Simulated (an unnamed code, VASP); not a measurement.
**VWC2: VASP beside the unnamed code**

File POSCAR:

```
VWC2
1.0
    1.5170411163      0.8758640969      4.9338931930
   -1.5170411163      0.8758640969      4.9338931930
    0.0000000000     -1.7517281937      4.9338931930
W V C
1 1 2
Direct
    0.0000000000      0.0000000000      0.0000000000
    0.5000000000      0.5000000000      0.5000000000
    0.2464940000      0.2464940000      0.2464940000
    0.7535060000      0.7535060000      0.7535060000
```

INCAR.step1

```
ALGO = Normal
EDIFF = 1E-4
ENCUT = 520
GGA = PE
ISMEAR = -1
ISPIN = 2
LASPH = T
LCHARG = F
LMAXMIX = 4
LREAL = F
LWAVE = T
MAGMOM = 0 2 0 0
NBANDS = 30
NELM = 150
PREC = Accurate
SIGMA = 0.05
```

The input INCAR.step2:

```
ALGO = Normal
EDIFF = 1E-6
ENCUT = 520
ISIF = 2
ISMEAR = -1
ISPIN = 2
ISTART = 1
LASPH = T
LCHARG = F
LMAXMIX = 4
LMIXTAU = T
LORBIT = 11
LREAL = F
LWAVE = F
MAGMOM = 0 2 0 0
METAGGA = R2SCAN
NBANDS = 30
NELM = 150
PREC = Accurate
SIGMA = 0.05
```

File KPOINTS:

```
k-points
0
Gamma
  10 10 10
```

The input input.yaml:

```yaml
crystal:
  lattice:
    - [1.5170411163, 0.8758640969, 4.933893193]
    - [-1.5170411163, 0.8758640969, 4.933893193]
    - [0.0, -1.7517281937, 4.933893193]
  atoms:
    - { symbol: W, position: [0.0, 0.0, 0.0] }
    - { symbol: V, position: [0.5, 0.5, 0.5], spin: 2.0 }
    - { symbol: C, position: [0.246494, 0.246494, 0.246494] }
    - { symbol: C, position: [0.753506, 0.753506, 0.753506] }
hamiltonian:
  xc: r2scan
  pseudopotentials: { kind: paw }
magnetization:
  spin_polarized: true
kpoints:
  mp_grid: { grid: [10, 10, 10] }
scf:
  occupations: { method: fermi_dirac, width: 0.05 }
output:
  forces: true
  stress: true
  eigenvalues: true
```

Alike in both runs: task single point; functional r2SCAN; k mesh 10 × 10 × 10; occupations fermi-dirac, width 0.05 eV; collinear spin.

|  | VASP | unnamed code |
| --- | --- | --- |
| version | VASP 6.6.1 | unnamed code |
| potentials or method | VASP PAW PBE potentials, release 64 (W_sv, V_sv, C) | unnamed-code PAW |
| plane-wave cutoff (eV) | 520 | 500 |
| valence electrons in the cell | 35 | 35 |

VASP gave:

- gap on the k mesh at the Fermi level (eV): none
- pressure (GPa): -4.0
- traceless stress, the component that is largest in VASP (GPa): 0.10
- rms of the force components (eV/Å): 0.061
- net moment per atom (μB): 0.00
- size of the moment on the site where the two differ most (μB): 0.01

**Question.** Which values does the unnamed code return?

**Answer.** gap on the k mesh at the Fermi level (eV): none; pressure (GPa): -4.2; traceless stress, the component that is largest in VASP (GPa): 0.44; rms of the force components (eV/Å): 0.096; net moment per atom (μB): 0.14; size of the moment on the site where the two differ most (μB): 0.52.

The net moments are unlike, so the other rows may belong to different states. VASP's potentials were made for PBE, not for r2SCAN. Site moments also hang on the region over which each program counts them. Atom by atom the forces differ by 0.034 eV/Å (rms over components). A gap of «none» marks a metal or a gap that the smearing closes.

Neither program's run includes spin-orbit coupling. Noted on the unnamed code's run: the magnetic or orbital state may not be the lowest.

Run times:

- unnamed code: 58 s of wall time on 2 threads of an Intel Xeon at 2.5 GHz (Skylake/Cascade Lake), started by `dft run input.yaml --threads 2 --pin off --max-ram 5632MiB --backend cpu --events-out ev --progress --plain --runs-dir out`.

Each time is that of a single run on a host shared with other jobs, which can slow it. A run may also have computed things that aren't shown. The unnamed code was a development build.
